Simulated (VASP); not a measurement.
Input of a VASP 6.6.1 run:

File INCAR:

```
PREC     = Accurate       # precision mode
ENCUT    = 500            # plane-wave cutoff, eV
EDIFF    = 1E-6           # SCF threshold, eV
ISMEAR   = -1             # smearing method
SIGMA    = 0.1            # smearing width, eV
LREAL    = F              # projectors in reciprocal space
LASPH    = T              # aspherical terms in the spheres
NELM     = 120            # most SCF steps
ALGO     = Normal         # electronic algorithm
ISIF     = 2              # what is computed and relaxed
LWAVE    = F              # write WAVECAR
LCHARG   = F              # write CHGCAR
GGA      = CA             # functional
NBANDS   = 12             # bands
GGA_COMPAT= F
```

The input KPOINTS:

```
regular mesh
0
Gamma
  16 16 16
```

POSCAR

```
Ta
1.0
    0.0000000000      1.9229002946      1.9229002946
    1.9229002946      0.0000000000      1.9229002946
    1.9229002946      1.9229002946      0.0000000000
Ta
1
Direct
    0.0000000000      0.0000000000      0.0000000000
```

Potentials or basis: VASP PAW LDA potentials, release 64 (Ta_pv).

Launch:

```console
$ cat potpaw_LDA.64/Ta_pv/POTCAR > POTCAR
$ mpirun -np 1 vasp_std > vasp.out
```

(1) What does it give for the pressure?

(2) Estimate the band gap on the k mesh.

## Answers

(1) 72.1 GPa.

(2) zero (an odd number of electrons rules out a gap without spin polarisation).

Caveat: the cell stands under pressure; spin-orbit coupling is left out, which moves the levels of the heavy elements.

Cost: a run of the LDA single point behind this took 17 s of wall time on one MPI rank of Intel Xeon 8481C. The host was shared with other jobs, which can slow a run.
